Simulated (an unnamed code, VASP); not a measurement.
## SrO in VASP and in the unnamed code

```
Sr O
1.0
     0.00000    2.53233    2.53233
     2.53233    0.00000    2.53233
     2.53233    2.53233    0.00000
Sr O
1 1
Direct
  0.00000 0.00000 0.00000
  0.50000 0.50000 0.50000
```

Alike in both runs: functional LDA; k mesh 8 × 8 × 8; occupations gaussian, width 0.02 eV; no spin polarisation.

The unnamed code relaxed the structure, and its values are those at the end. VASP's run is a single point on that final structure, the one shown.

|  | VASP | unnamed code |
| --- | --- | --- |
| version | VASP 6.6.1 | unnamed code |
| potentials or method | VASP PAW LDA potentials, release 64 (Sr_sv, O) | scalar-relativistic, plane waves, PAW |
| plane-wave cutoff (eV) | 600 | 420 |
| valence electrons in the cell | 16 | 16 |

The unnamed code gave:

| Item | Value |
| --- | --- |
| gap on the k mesh at the Fermi level (eV) | 3.12 |
| least direct gap on the mesh (eV) | 3.16 |
| pressure (GPa) | 0.0 |

Problem. What did VASP give for the same quantities?

Solution. gap on the k mesh at the Fermi level (eV): 3.06; least direct gap on the mesh (eV): 3.11; pressure (GPa): 0.7.

The unnamed code warns that its potentials were made for another functional, while VASP's fit it. LDA's correlation is that of Perdew and Zunger in VASP and of Perdew and Wang (1992) in the unnamed code.

Cost of the runs:

- unnamed code: 6.2 s of wall time on 2 threads of an Intel Xeon Platinum 8259CL (Skylake/Cascade Lake), started by `dft run input.yaml --threads 2 --pin off --max-ram 6144MiB --backend cpu --events-out ev --progress --plain --runs-dir out`.

Each time is that of a single run on a shared host, so it is rough. The unnamed code's time covers its whole relaxation, of 8 steps. The unnamed code was a development build.
